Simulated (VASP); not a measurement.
A run of VASP 6.6.1:

INCAR

```
SYSTEM = C
PREC = Accurate ; ENCUT = 520
EDIFF = 1E-6 ; ISMEAR = 0
SIGMA = 0.1 ; LREAL = .FALSE.
LASPH = .TRUE. ; NELM = 120
ALGO = Normal ; ISIF = 2
LWAVE = .FALSE. ; LCHARG = .FALSE.
LDIPOL = .TRUE. ; IDIPOL = 3
DIPOL = 0.5 0.5 0.500 ; GGA = PE
NBANDS = 11 ; GGA_COMPAT = .FALSE.
NELMDL = -8
```

KPOINTS

```
Automatic mesh
0
G
  21 21 1
  0 0 0
```

Contents of POSCAR:

```
C
1.0
    2.2200000000      0.0000000000      0.0000000000
   -1.1100000000      1.9225763964      0.0000000000
    0.0000000000      0.0000000000     28.0000000000
C
2
Direct
    0.3333333333      0.6666666667      0.5076607143
    0.6666666667      0.3333333333      0.4923392857
```

Potentials or basis: VASP PAW PBE potentials, release 64 (C).

Command:

```bash
$ cat potpaw_PBE.64/C/POTCAR > POTCAR
$ mpirun -np 1 vasp_std > vasp.out
```

Hardware: 1 thread of Intel Xeon 8481C, with other jobs on the host.

**Question.** Estimate the wall time of this run.

**Answer.** Wall time 78 s on 1 thread of Intel Xeon 8481C, on a shared host, peak memory 0.25 GiB. Counts: scf iterations 24, k points 48.
